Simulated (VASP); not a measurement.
A run of VASP 6.6.1 is set up as follows.

Contents of INCAR:

```
SYSTEM = Zr8Si15
PREC = Accurate
ENCUT = 520
EDIFF = 1E-6
ISMEAR = 0
SIGMA = 0.1
LREAL = Auto
LASPH = .True.
NELM = 80
ALGO = Normal
ISIF = 2
LWAVE = .False.
LCHARG = .False.
GGA = PE
NBANDS = 185
LUSENCCL = .False.
```

KPOINTS

```
Automatic mesh
0
Gamma
  6 6 1
  0 0 0
```

File POSCAR:

```
Zr8Si15
1.0
    6.6994692723      0.0000000000      0.0000000000
   -3.3497346361      5.8019105817      0.0000000000
    0.0000000000      0.0000000000     26.6031481093
Si Zr
30 16
Direct
   -0.3333333333      0.6666666667      0.0187947681
    0.3333333333      0.0000000000      0.0187947681
    0.0000000000      0.3333333333      0.0187947681
    0.3333333333      0.6666666667      0.0484732115
    0.0000000000      0.0000000000      0.0484732115
   -0.3333333333      0.3333333333      0.0484732115
   -0.6666666667      0.6666666667      0.1375085417
    0.0000000000      0.0000000000      0.1375085417
   -0.3333333333      0.3333333333      0.1375085417
    0.0000000000      0.6666666667      0.1671869851
   -0.3333333333      0.0000000000      0.1671869851
   -0.6666666667      0.3333333333      0.1671869851
   -1.0000000000      0.6666666667      0.2562223153
   -0.3333333333      0.0000000000      0.2562223153
   -0.6666666667      0.3333333333      0.2562223153
   -0.3333333333      0.6666666667      0.2859007587
   -0.6666666667      0.0000000000      0.2859007587
   -1.0000000000      0.3333333333      0.2859007587
   -1.3333333333      0.6666666667      0.3749360889
   -0.6666666667      0.0000000000      0.3749360889
   -1.0000000000      0.3333333333      0.3749360889
   -0.6666666667      0.6666666667      0.4046145323
   -1.0000000000      0.0000000000      0.4046145323
   -1.3333333333      0.3333333333      0.4046145323
   -1.6666666667      0.6666666667      0.4936498625
   -1.0000000000      0.0000000000      0.4936498625
   -1.3333333333      0.3333333333      0.4936498625
   -1.0000000000      0.6666666667      0.5233283059
   -1.3333333333      0.0000000000      0.5233283059
   -1.6666666667      0.3333333333      0.5233283059
   -1.6666666667      0.3333333333      0.6338415425
   -1.6666666667      0.8333333333      0.6338415425
   -1.1666666667      0.3333333333      0.6338415425
   -1.1666666667      0.8333333333      0.6338415425
   -1.5000000000      0.1666666667      0.7283287018
   -1.5000000000      0.6666666667      0.7283287018
   -1.0000000000      0.1666666667      0.7283287018
   -1.0000000000      0.6666666667      0.7283287018
   -1.6666666667      0.3333333333      0.8228158610
   -1.6666666667      0.8333333333      0.8228158610
   -1.1666666667      0.3333333333      0.8228158610
   -1.1666666667      0.8333333333      0.8228158610
   -1.5000000000      0.1666666667      0.9173030203
   -1.5000000000      0.6666666667      0.9173030203
   -1.0000000000      0.1666666667      0.9173030203
   -1.0000000000      0.6666666667      0.9173030203
```

Potentials or basis: VASP PAW PBE potentials, release 64 (Si, Zr_sv).

Run with:

```sh
$ cat potpaw_PBE.64/Si/POTCAR potpaw_PBE.64/Zr_sv/POTCAR > POTCAR
$ mpirun -np 1 vasp_std > vasp.out
```

Task: Estimate the band gap on the k mesh.

Result: Zero (bands 156 and 157 overlap by 0.76 eV).

Task: Predict the pressure.

Result: -3.2 GPa.

Task: What does it give for the largest force?

Result: 1.199 eV/Å.

Stress tensor (GPa, compression positive):
```
-3.38  0.00  0.00
 0.00 -3.38  0.00
 0.00  0.00 -2.91
```

Run time: the PBE single point behind this (46 atoms in its input) took 8.7 min on one NVIDIA H100 GPU, with one MPI rank of AMD EPYC 7R13 (Zen 3). The host and GPU were shared with other jobs.
